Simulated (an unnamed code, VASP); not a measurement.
Two plane-wave programs on Pd

```
Pd
1.0
     0.01216    1.94490    1.94490
     1.94490    0.01216    1.94490
     1.95706    1.95706    0.00000
Pd
1
Direct
  0.00000 0.00000 0.00000
```

Change from the starting cell: strain +0.0125 x Voigt [0, 0, 0, 0, 0, 1], atoms carried along.

Alike in both runs: task single point; functional PBE; k mesh 20 × 20 × 20; occupations gaussian, width 0.15 eV; no spin polarisation.

```csv
,VASP,unnamed code
version,VASP 6.6.1,unnamed code
potentials or method,"VASP PAW PBE potentials, release 64 (Pd)","scalar-relativistic, plane waves, PAW"
plane-wave cutoff (eV),520,420
valence electrons in the cell,10,18
```

|  | VASP | unnamed code | unnamed code less VASP |
| --- | --- | --- | --- |
| gap on the k mesh at the Fermi level (eV) | none | none | - |
| pressure (GPa) | 7.4 | 7.7 | +0.31 |
| traceless stress, the component that is largest in VASP (GPa) | -1.01 | -1.01 | -0.003 |

A gap of «none» marks a metal or a gap that the smearing closes. VASP's potentials hold 10 valence electrons a cell and the unnamed code's 18, so a difference there can come from the potentials and not from the codes.

How long it took:

|  | VASP | unnamed code |
| --- | --- | --- |
| wall time | not given | 13 s |
| run on | 1 core | 1 thread |
| processor | Intel Xeon Platinum 8259CL (Skylake/Cascade Lake) | Arm Neoverse V1 |
| launch command | `mpirun -np 1 vasp_std > vasp.out` | `dft run input.yaml --threads 1 --pin off --max-ram 2560MiB --backend cpu --events-out ev --progress --plain --runs-dir out` |

Each time is that of a single run on a host shared with other jobs, which can slow it. A time includes anything else that the run computed. The unnamed code was a development build.
